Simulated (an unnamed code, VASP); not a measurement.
## Two plane-wave programs on Pd3I

Contents of INCAR:

```
PREC = Accurate ; ENCUT = 520
EDIFF = 1E-7 ; ISMEAR = -1
SIGMA = 0.05 ; LREAL = F
LASPH = T ; NELM = 100
ALGO = Normal ; ISIF = 2
LWAVE = F ; LCHARG = F
GGA = PE ; NBANDS = 26
```

KPOINTS

```
Automatic mesh
0
Gamma
  9 9 9
```

File POSCAR:

```
Pd3I
1.0
   -2.1611676197      2.1611676197      3.9015790262
    2.1611676197     -2.1611676197      3.9015790262
    2.1611676197      2.1611676197     -3.9015790262
I Pd
1 3
Direct
    0.0000000000      0.0000000000      0.0000000000
    0.5000000000      0.5000000000      0.0000000000
    0.2500000000      0.7500000000      0.5000000000
    0.7500000000      0.2500000000      0.5000000000
```

File input.yaml:

```yaml
crystal:
  lattice:
    - [-2.1611676197, 2.1611676197, 3.9015790262]
    - [2.1611676197, -2.1611676197, 3.9015790262]
    - [2.1611676197, 2.1611676197, -3.9015790262]
  atoms:
    - { symbol: I, position: [0.0, 0.0, 0.0] }
    - { symbol: Pd, position: [0.5, 0.5, 0.0] }
    - { symbol: Pd, position: [0.25, 0.75, 0.5] }
    - { symbol: Pd, position: [0.75, 0.25, 0.5] }
hamiltonian:
  xc: pbe
  pseudopotentials: { kind: paw }
kpoints:
  mp_grid: { grid: [9, 9, 9] }
scf:
  occupations: { method: fermi_dirac, width: 0.05 }
output:
  forces: true
  stress: true
  eigenvalues: true
```

Alike in both runs: task single point; functional PBE; k mesh 9 × 9 × 9; occupations fermi-dirac, width 0.05 eV; no spin polarisation.

|  | VASP | unnamed code |
| --- | --- | --- |
| version | VASP 6.6.1 | unnamed code |
| potentials or method | VASP PAW PBE potentials, release 64 (I, Pd) | unnamed-code PAW |
| plane-wave cutoff (eV) | 520 | 420 |
| valence electrons in the cell | 37 | 71 |

VASP gave:

```
gap on the k mesh at the Fermi level (eV)                     : none
pressure (GPa)                                                : -2.5
traceless stress, the component that is largest in VASP (GPa) : -0.21
```

Q: Estimate the unnamed code's values.

A: gap on the k mesh at the Fermi level (eV): none; pressure (GPa): -2.4; traceless stress, the component that is largest in VASP (GPa): -0.20.

A gap of «none» marks a metal or a gap that the smearing closes. VASP's potentials hold 37 valence electrons a cell and the unnamed code's 71, so a difference there can come from the potentials and not from the codes.

Neither program's run includes spin-orbit coupling.

Time and hardware:

|  | VASP | unnamed code |
| --- | --- | --- |
| wall time | not given | 5.4 s |
| run on | 1 core | 2 threads |
| processor | Intel Xeon Platinum 8559C (Emerald Rapids) | Arm Neoverse V2 |
| launch command | `mpirun -np 1 vasp_std > vasp.out` | `dft run input.yaml --threads 2 --pin off --max-ram 5120MiB --backend cpu --events-out ev --progress --plain --runs-dir out` |

Each time is that of a single run on a shared host, so it is rough. A time includes anything else that the run computed. The unnamed code was a development build.
